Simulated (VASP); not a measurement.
Write the native input for VASP 6.6.1 that does the following.

| Property | Result |
| --- | --- |
| Task | single point |
| Functional | r2SCAN |
| Potentials or basis | VASP PAW PBE potentials, release 64 (Pt) |
| Cutoff | 520 eV |
| k mesh | 24 × 24 × 12 |
| Occupations | gaussian, width 0.15 eV |
| Spin | no spin polarisation |
| Dipole correction | no |
| Further INCAR settings | ALGO = Normal; EDIFF = 1e-06; NBANDS = 17 |

The system is Pt.

```
Pt
1.0
     2.65098    0.00000    0.00000
    -1.32549    2.29582    0.00000
     0.00000    0.00000    4.62239
Pt
2
Direct
  0.66667 0.33333 0.75000
  0.33333 0.66667 0.25000
```

This cell differs from its parent crystal: strain -0.030 along x and y, -0.030 along z.

One way to write it, as run:

POSCAR

```
Pt
1.0
    2.6509802351      0.0000000000      0.0000000000
   -1.3254901176      2.2958162285      0.0000000000
    0.0000000000      0.0000000000      4.6223926652
Pt
2
Direct
    0.6666666667      0.3333333333      0.7500000000
    0.3333333333      0.6666666667      0.2500000000
```

INCAR.step1

```
SYSTEM = Pt
ALGO     = Normal         ! electronic algorithm
EDIFF    = 1E-4           ! SCF threshold, eV
ENCUT    = 520            ! plane-wave cutoff, eV
GGA      = PE             ! functional
ISMEAR   = 0              ! smearing method
LASPH    = .TRUE.         ! aspherical terms in the spheres
LCHARG   = .FALSE.        ! write CHGCAR
LREAL    = .FALSE.        ! projectors in reciprocal space
LWAVE    = .TRUE.         ! write WAVECAR
NBANDS   = 17             ! bands
NELM     = 80             ! most SCF steps
PREC     = Accurate       ! precision mode
SIGMA    = 0.15           ! smearing width, eV
```

INCAR.step2

```
SYSTEM = Pt
ALGO     = Normal         ! electronic algorithm
EDIFF    = 1E-6           ! SCF threshold, eV
ENCUT    = 520            ! plane-wave cutoff, eV
ISIF     = 2              ! what is computed and relaxed
ISMEAR   = 0              ! smearing method
ISTART   = 1            
LASPH    = .TRUE.         ! aspherical terms in the spheres
LCHARG   = .FALSE.        ! write CHGCAR
LMIXTAU  = .TRUE.       
LREAL    = .FALSE.        ! projectors in reciprocal space
LWAVE    = .FALSE.        ! write WAVECAR
METAGGA  = R2SCAN         ! meta-GGA
NBANDS   = 17             ! bands
NELM     = 80             ! most SCF steps
PREC     = Accurate       ! precision mode
SIGMA    = 0.15           ! smearing width, eV
```

KPOINTS

```
k-points
0
G
  24 24 12
  0 0 0
```

Potentials or basis: VASP PAW PBE potentials, release 64 (Pt).

Command:

```bash
$ cat potpaw_PBE.64/Pt/POTCAR > POTCAR
$ cp INCAR.step1 INCAR
$ mpirun -np 1 vasp_std > vasp.out
$ cp INCAR.step2 INCAR
$ mpirun -np 1 vasp_std > vasp.out
```

Results of the run:

```yaml
Pressure: 32.6 GPa
Band_gap_on_the_k_mesh: zero (bands 10 and 11 overlap by 1.70 eV)
```

Caveat: the cell differs from its parent crystal (strain -0.030 along x and y, -0.030 along z); the stress differs along the axes, from 28 to 35 GPa; the PAW data sets were made with another functional, which shifts forces and pressure a little; spin-orbit coupling is left out, which moves the levels of the heavy elements.

It took 16 min on 1 thread of Intel Xeon 8259CL (shared host), peak memory 0.29 GiB.
